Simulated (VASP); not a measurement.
# Ti5Co3 (P1) in VASP: single point with PBE

Aim: the single point of Ti5Co3 with PBE.

Everything below comes from runs of VASP 6.6.1. Logs are shortened: lines on timing, memory, paths and dates and some standing lists are left out, and cuts for length are marked.

**1. The cell of the first run**

The typed cell holds 16 atoms: a = 5.954 Å, b = 5.954 Å, c = 5.954 Å, α = 90.00°, β = 90.00°, γ = 90.00°.

**2. Single point, PBE, collinear spin, ferromagnetic start**

INCAR reads:

```
SYSTEM = Ti5Co3
  PREC = Accurate
  ENCUT = 600
  EDIFF = 1E-6
  ISMEAR = -1
  SIGMA = 0.1
  LREAL = .False.
  LASPH = .True.
  NELM = 200
  ALGO = Normal
  ISIF = 2
  LWAVE = .False.
  LCHARG = .True.
  ISPIN = 2
  MAGMOM = 3 3 3 3 3 3 2 2 2 2 2 2 2 2 2 2
  LORBIT = 11
  LMAXMIX = 4
  GGA = PE
  LELF = .True.
  LVHAR = .True.
  NBANDS = 105
  GGA_COMPAT = .False.
```

KPOINTS reads:

```
regular mesh
0
Gamma
  1 1 1
  0 0 0
```

POSCAR reads:

```
Ti5Co3
1.0
    5.9538580000      0.0000000000      0.0000000000
    0.0000000000      5.9538580000      0.0000000000
    0.0000000000      0.0000000000      5.9538580000
Co Ti
6 10
Direct
    0.0076393000      0.0075627000      0.9933025000
    0.2545601000      0.2581870000      0.2478975000
    0.2504873000      0.2523283000      0.7518480000
    0.0019575000      0.5081032000      0.4972885000
    0.2483435000      0.7466745000      0.7511929000
    0.7523479000      0.2464177000      0.7430139000
    0.9962381000      0.9988849000      0.5060889000
    0.9923946000      0.5080850000      0.0049959000
    0.2445873000      0.7576707000      0.2507648000
    0.5049589000      0.0032100000      0.0075299000
    0.7544364000      0.2530716000      0.2451848000
    0.5047453000      0.9979725000      0.4945357000
    0.4936065000      0.4926814000      0.9954277000
    0.7437739000      0.7492276000      0.2457278000
    0.4970547000      0.5008792000      0.5013676000
    0.7483120000      0.7456498000      0.7427046000
```

Potentials or basis: VASP PAW PBE potentials, release 64 (Co, Ti_sv).

The run is started by

```bash
$ cat potpaw_PBE.64/Co/POTCAR potpaw_PBE.64/Ti_sv/POTCAR > POTCAR
$ mpirun -np 1 vasp_gam > vasp.out
```

OUTCAR:

```text
SYSTEM = Ti5Co3
   PREC = Accurate
   ENCUT = 600
   EDIFF = 1E-6
   ISMEAR = -1
   LREAL = .False.
   LASPH = .True.
   NELM = 200
   ISIF = 2
   ISPIN = 2
   LORBIT = 11
   GGA = PE

 ion  position               nearest neighbor table
   1  0.008  0.008  0.993-   3 2.51   5 2.56   6 2.56   9 2.56  11 2.58   2 2.59  16 2.65  14 2.66
                             7 2.90  10 2.96   8 2.98   8 2.98  10 2.99
   2  0.255  0.258  0.248-  13 2.50  15 2.54  10 2.56   4 2.58   1 2.59   8 2.60  12 2.60   7 2.67
                             3 2.95   9 2.97  11 2.98  11 2.98   9 2.98   3 3.00
   3  0.250  0.252  0.752-  13 2.50   1 2.51  15 2.56   7 2.59   4 2.61  10 2.61  12 2.63   8 2.64
                             5 2.94   2 2.95   6 2.97   6 2.99   2 3.00   5 3.01
   4  0.002  0.508  0.497-  16 2.53   9 2.54   5 2.54  14 2.58   2 2.58  11 2.59   6 2.60   3 2.61
                             7 2.92   8 2.93  15 2.95  15 3.01
   5  0.248  0.747  0.751-   4 2.54  13 2.56   1 2.56  15 2.56   8 2.57   7 2.58  12 2.63  10 2.65
                             3 2.94   9 2.98  16 2.98  16 2.98   9 2.98   3 3.01
   6  0.752  0.246  0.743-   7 2.50  12 2.56   1 2.56  15 2.58  10 2.60   4 2.60  13 2.60   8 2.63
                            11 2.96   3 2.97  16 2.97  16 2.98   3 2.99  11 2.99
   7  0.996  0.999  0.506-   6 2.50  16 2.54   9 2.56   5 2.58   3 2.59  11 2.60  14 2.62   2 2.67
                             1 2.90   4 2.92
   8  0.992  0.508  0.005-  14 2.51  11 2.52  16 2.56   9 2.57   5 2.57   2 2.60   6 2.63   3 2.64
                             4 2.93   1 2.98   1 2.98
   9  0.245  0.758  0.251-   4 2.54  12 2.56   1 2.56   7 2.56   8 2.57  10 2.58  15 2.61  13 2.65
                             2 2.97   5 2.98   5 2.98   2 2.98
  10  0.505  0.003  0.008-  14 2.51  11 2.53   2 2.56   9 2.58   6 2.60   3 2.61  16 2.63   5 2.65
[... 9 lines left out ...]
  15  0.497  0.501  0.501-  16 2.54   2 2.54   5 2.56   3 2.56  14 2.58   6 2.58   9 2.61  11 2.62
                             4 2.95   4 3.01
  16  0.748  0.746  0.743-   4 2.53  15 2.54   7 2.54  12 2.56   8 2.56  13 2.61  10 2.63   1 2.65
                             6 2.97   5 2.98   5 2.98   6 2.98

  LATTYP: Found a simple cubic cell.
 ALAT       =     5.9538580000

  Lattice vectors:

 A1 = (   5.9538580000,   0.0000000000,   0.0000000000)
 A2 = (   0.0000000000,   5.9538580000,   0.0000000000)
 A3 = (   0.0000000000,   0.0000000000,   5.9538580000)

Analysis of symmetry for initial positions (statically):
=====================================================================
 Subroutine PRICEL returns:
 Original cell was already a primitive cell.

 Routine SETGRP: Setting up the symmetry group for a
 simple cubic supercell.

 Subroutine GETGRP returns: Found  1 space group operations
 (whereof  1 operations were pure point group operations)
 out of a pool of 48 trial point group operations.

The static configuration has the point symmetry C_1 .

Analysis of symmetry for dynamics (positions and initial velocities):
=====================================================================
 Subroutine PRICEL returns:
 Original cell was already a primitive cell.

 Routine SETGRP: Setting up the symmetry group for a
 simple cubic supercell.

 Subroutine GETGRP returns: Found  1 space group operations
 (whereof  1 operations were pure point group operations)
 out of a pool of 48 trial point group operations.

The dynamic configuration has the point symmetry C_1 .

Analysis of structural, dynamic, and magnetic symmetry:
=====================================================================
 Subroutine PRICEL returns:
 Original cell was already a primitive cell.

 Routine SETGRP: Setting up the symmetry group for a
 simple cubic supercell.

 Subroutine GETGRP returns: Found  1 space group operations
 (whereof  1 operations were pure point group operations)
 out of a pool of 48 trial point group operations.

The overall configuration has the point symmetry C_1 .

 Subroutine INISYM returns: Found  1 space group operations
 (whereof  1 operations are pure point group operations),
 and found     1 'primitive' translations

----------------------------------------------------------------------------------------

                                     Primitive cell

  volume of cell :     211.0549

  direct lattice vectors                    reciprocal lattice vectors
[... 80 lines left out ...]
   NGXF,Y,Z  is equivalent  to a cutoff of  26.81, 26.81, 26.81 a.u.
 SYSTEM =  Ti5Co3
   PREC   = accura    normal or accurate (medium, high low for compatibility)
   ISTART =      0    job   : 0-new  1-cont  2-samecut
   ICHARG =      2    charge: 1-file 2-atom 10-const
   ISPIN  =      2    spin polarized calculation?
   LNONCOLLINEAR =      F non collinear calculations
   LSORBIT =      F    spin-orbit coupling
   LASPH  =      T    aspherical Exc in radial PAW
   ENCUT  =  600.0 eV  44.10 Ry    6.64 a.u.  11.89 11.89 11.89*2*pi/ulx,y,z
   NELM   =    200;   NELMIN=  2; NELMDL= -5     # of ELM steps
   EDIFF  = 0.1E-05   stopping-criterion for ELM
   LREAL  =      F    real-space projection
   EDIFFG = 0.1E-04   stopping-criterion for IOM
   NSW    =      0    number of steps for IOM
   IBRION =     -1    ionic relax: 0-MD 1-quasi-New 2-CG
   NFREE  =      0    steps in history (QN), initial steepest desc. (CG)
   ISIF   =      2    stress and relaxation
   ISYM   =      2    0-nonsym 1-usesym 2-fastsym
   POTIM  = 0.5000    time-step for ionic-motion
   TEBEG  =    0.0;   TEEND  =   0.0 temperature during run
   PSTRESS=    0.0 pullay stress
   NELECT =     174.0000    total number of electrons
   NUPDOWN=      -1.0000    fix difference up-down
   EMIN   =  10.00;   EMAX   =-10.00  energy-range for DOS
   EFERMI =   0.00;   METHOD = LEGACY
   ISMEAR =    -1;   SIGMA  =   0.10  broadening in eV -4-tet -1-fermi 0-gaus
   EFERMI_NEDOS =   21; number of points for ismear=-14 and -15
   IALGO  =     38    algorithm
   IMIX   =      4    mixing-type and parameters
     AMIX     =   0.40;   BMIX     =  1.00
     AMIX_MAG =   1.60;   BMIX_MAG =  1.00
  volume/ion in A,a.u.               =      13.19        89.02
  Fermi-wavevector in a.u.,A,eV,Ry     =   1.535063  2.900848 32.061005  2.356417
  Thomas-Fermi vector in A             =   2.641903
   LORBIT       =     11    0 simple, 1 ext, 2 COOP (PROOUT), +10 PAW based schemes
   GGA     = PE    functional components
   LHFCALC =     F    Hartree Fock is set to
   AEXX    =    0.0000 exact exchange contribution
   IVDW    =     0    specifies the selected vdW correction
   LEPSILON=     F    determine dielectric tensor
   LRPA    =     F    only Hartree local field effects (RPA)
 spin polarized calculation
  energy-cutoff  :      600.00
  volume of cell :      211.05
 maximum number of plane-waves:      3538
 NGX is ok and might be reduce to    48

 number of electron     174.0000019 magnetization       9.9767895

 number of electron     174.0000019 magnetization      10.2827033

 Free energy of the ion-electron system (eV)
  ---------------------------------------------------
  ext. energy  EPLUGINS =         0.00000000
  ---------------------------------------------------
  free energy    TOTEN  =      -116.16116431 eV

  energy without entropy =     -115.56479554  energy(sigma->0) =     -115.86297993

 E-fermi :  10.7152     XC(G=0): -12.6147

 val. band max:       10.7149918583   @ k =   0.0000   0.0000   0.0000
 cond. band min:      10.8336442297   @ k =   0.0000   0.0000   0.0000
 fundamental gap:      0.1186523714
 Fermi energy:        10.7152225031

 spin component 1

 k-point     1 :       0.0000    0.0000    0.0000
  band No.  band energies     occupation
      1     -46.1885      1.00000
      2     -46.1102      1.00000
      3     -45.9955      1.00000
      4     -45.9484      1.00000
      5     -45.8959      1.00000
      6     -45.8868      1.00000
[... 91 lines left out ...]
     98      11.3701      0.00143
     99      11.4365      0.00074
 Fermi energy:        10.7152225031

 spin component 2

 k-point     1 :       0.0000    0.0000    0.0000
  band No.  band energies     occupation
      1     -45.8989      1.00000
      2     -45.8057      1.00000
      3     -45.7548      1.00000
      4     -45.7026      1.00000
      5     -45.6633      1.00000
      6     -45.6488      1.00000
[... 91 lines left out ...]
     98      11.6882      0.00006
     99      11.7537      0.00003
 [bands above 99 left out]

------------------------ aborting loop because EDIFF is reached ----------------------------------------

  FORCE on cell =-STRESS in cart. coord.  units (eV):
  Direction    XX          YY          ZZ          XY          YZ          ZX
  --------------------------------------------------------------------------------------
  -------------------------------------------------------------------------------------
  Total       12.2738475     10.9097472     10.7253638      0.5401597     -1.3857532      0.3857470
  in kB       93.1742458     82.8189752     81.4192687      4.1005053    -10.5196443      2.9283147
  external PRESSURE =      85.8041632 kB  Pullay stress =       0.0000000 kB

 VOLUME and BASIS-vectors are now :
 -----------------------------------------------------------------------------
  energy-cutoff  :      600.00
  volume of cell :      211.05
      direct lattice vectors                 reciprocal lattice vectors
     5.953858000  0.000000000  0.000000000     0.167958322  0.000000000  0.000000000
     0.000000000  5.953858000  0.000000000     0.000000000  0.167958322  0.000000000
     0.000000000  0.000000000  5.953858000     0.000000000  0.000000000  0.167958322

 POSITION                                       TOTAL-FORCE (eV/Angst)
 -----------------------------------------------------------------------------------
      0.04548      0.04503      5.91398        -0.203295     -0.094412      0.346088
      1.51561      1.53721      1.47595         0.376808     -0.020488      0.032178
      1.49137      1.50233      4.47640        -0.100189      0.054965     -0.061951
      0.01165      3.02517      2.96079        -0.388435      0.336258     -0.234111
      1.47860      4.44559      4.47250         0.517608      0.043288     -0.022774
      4.47937      1.46714      4.42380        -0.150130     -0.030308     -0.147033
[... 8 lines left out ...]
      2.95939      2.98216      2.98507        -0.657244     -1.004950      0.554641
      4.45534      4.43949      4.42196        -0.071239     -0.210364      0.047825
 -----------------------------------------------------------------------------------
    total drift:                                0.000374     -0.000035     -0.000311

  FREE ENERGIE OF THE ION-ELECTRON SYSTEM (eV)
  ---------------------------------------------------
  free  energy   TOTEN  =      -116.1611643085 eV

  energy  without entropy=     -115.5647955445  energy(sigma->0) =     -115.86297993

 total charge

# of ion       s       p       d       tot
------------------------------------------
    1        0.474   0.398   7.390   8.262
    2        0.501   0.404   7.384   8.289
    3        0.506   0.376   7.345   8.227
    4        0.480   0.400   7.407   8.287
    5        0.499   0.400   7.383   8.282
    6        0.501   0.400   7.386   8.286
[... 8 lines left out ...]
   15        2.262   6.075   2.221  10.557
   16        2.273   6.078   2.259  10.610
--------------------------------------------------
tot         25.625  63.236  66.511 155.373

 magnetization (x)

# of ion       s       p       d       tot
------------------------------------------
    1       -0.000   0.021   0.527   0.548
    2        0.015   0.034   1.333   1.382
    3        0.060   0.019   1.468   1.547
    4       -0.001   0.012   0.455   0.466
    5        0.015   0.034   1.360   1.409
    6        0.015   0.038   1.418   1.471
[... 8 lines left out ...]
   15        0.001  -0.002   0.161   0.160
   16        0.023   0.005   0.537   0.564
--------------------------------------------------
tot          0.179   0.243   9.361   9.783
```

It took 4.4 min on 1 thread of Intel Xeon 8481C, shared host; peak memory 0.4 GiB.

What came out:

| Property | Result |
| --- | --- |
| Free energy | -116.1612 eV |
| Pressure | 8.6 GPa |
| Largest force | 2.465 eV/Å |
| Net moment | 10.28 μB per cell |
| Site moments | Co +0.55, +1.38, +1.55, +0.47, +1.41, +1.47; Ti +0.35, +0.47, +0.43, +0.19, +0.58, +0.18, +0.11, -0.09, +0.16, +0.56 μB |
| Valence electrons inside the program's atomic spheres | Co 8.26, 8.29, 8.23, 8.28 (each value once); Ti 10.49, 10.51, 10.60, 10.56, 10.61, 10.68 (each value once) |

Forces on the atoms (eV/Å):
```
Co  -0.203 -0.094  0.346
Co   0.377 -0.020  0.032
Co  -0.100  0.055 -0.062
Co  -0.388  0.336 -0.234
Co   0.518  0.043 -0.023
Co  -0.150 -0.030 -0.147
Ti   1.619  1.192  1.126
Ti   1.428 -1.327 -1.508
Ti  -0.214 -0.038 -0.142
Ti  -0.824  0.472 -1.370
Ti   0.168 -0.161  0.067
Ti  -0.953  1.240  1.596
Ti  -0.561 -0.377 -0.343
Ti   0.013 -0.074  0.059
Ti  -0.657 -1.005  0.555
Ti  -0.071 -0.210  0.048
```

Caveat: the k points lie up to 1.06 Å⁻¹ apart, too coarse for converged energies, forces and pressures; forces of over 1 eV/Å act on the atoms, so gaps and moduli don't describe the material at rest.
